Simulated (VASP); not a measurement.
**BeH2: relaxation of cell and atoms with PBE**

The system is BeH2.

```xyz
6
Lattice="3.7974 0.0000 0.0000 0.0000 3.7974 0.0000 0.0000 0.0000 2.5542" Properties=species:S:1:pos:R:3 pbc="T T T"
Be    0.0000    0.0000    0.0000
Be    1.8987    1.8987    1.2771
H     1.1606    1.1606    0.0000
H     0.7381    3.0592    1.2771
H     2.6368    2.6368    0.0000
H     3.0592    0.7381    1.2771
```

The cell was generated, and may not be a known phase.

* Program: VASP 6.6.1
* Task: relaxation of cell and atoms
* Functional: PBE
* Potentials or basis: VASP PAW PBE potentials, release 64 (Be, H)
* Cutoff: 600 eV
* k mesh: 3 × 3 × 5
* Occupations: gaussian, width 0.15 eV
* Spin: no spin polarisation
* Dipole correction: no
* Further INCAR settings: ALGO = Normal; EDIFF = 1e-07; IBRION = 2; EDIFFG = -0.08; NSW = 36; ISIF = 3

- Relaxed volume: 5.64 Å³/atom
- Relaxed cell: a = 3.846 Å, b = 3.846 Å, c = 2.288 Å, α = 90.00°, β = 90.00°, γ = 90.00°
- Space group after relaxing (to 0.1 Å): P4_2/mnm (No. 136)
- Energy gained by relaxing: 40.4 meV/atom
- Ionic steps: 7
- Pressure after relaxing: 0.3 GPa
- Largest force after relaxing: 0.074 eV/Å
- Band gap on the k mesh: 3.96 eV (least direct gap 4.63 eV)

Forces in eV/Å, atoms in the order of the input:
```
Be   0.000  0.000  0.000
Be   0.000  0.000  0.000
H    0.052  0.052  0.000
H   -0.052  0.052  0.000
H   -0.052 -0.052  0.000
H    0.052 -0.052  0.000
```

Stress tensor (GPa, compression positive):
```
-0.07  0.00  0.00
 0.00 -0.07  0.00
 0.00  0.00  0.99
```

The path:
```tsv
step	energy change (eV)	largest force (eV/Å)	pressure (GPa)	volume (Å³)
1	0.0000	0.1165	-7.75	36.83
2	-0.1316	0.0585	-4.47	35.26
3	-0.2151	0.0083	0.30	33.46
4	-0.2226	0.0069	2.71	32.70
5	-0.2227	0.0052	2.39	32.79
6	-0.2353	0.0262	1.59	33.16
7	-0.2427	0.0739	0.28	33.84
```

Final structure:
```yaml
crystal:
  lattice:
    - [3.84626, 0.00000, 0.00000]
    - [0.00000, 3.84626, 0.00000]
    - [0.00000, 0.00000, 2.28761]
  atoms:
    - { symbol: Be, position: [0.00000, 0.00000, 0.00000] }
    - { symbol: Be, position: [0.50000, 0.50000, 0.50000] }
    - { symbol: H, position: [0.30277, 0.30277, 0.00000] }
    - { symbol: H, position: [0.19723, 0.80277, 0.50000] }
    - { symbol: H, position: [0.69723, 0.69723, 0.00000] }
    - { symbol: H, position: [0.80277, 0.19723, 0.50000] }
```

Levels at points of the mesh, in eV from the valence-band top:
```csv
k point,band 1,band 2,band 3,band 4,band 5,band 6,band 7,band 8
"(0.00, 0.00, 0.00)",-9.82,-3.71,-3.71,-0.69,5.58,6.33,7.51,7.51
```

It took 26 s on 1 thread of Intel(R) Xeon(R) Processor (Emerald Rapids) (shared host), peak memory 0.14 GiB.

Caveat: the k points lie up to 0.55 Å⁻¹ apart in the final cell; the relaxation stopped at a loose force limit of 0.08 eV/Å, so its end isn't a converged minimum. A k mesh can miss the band edges.
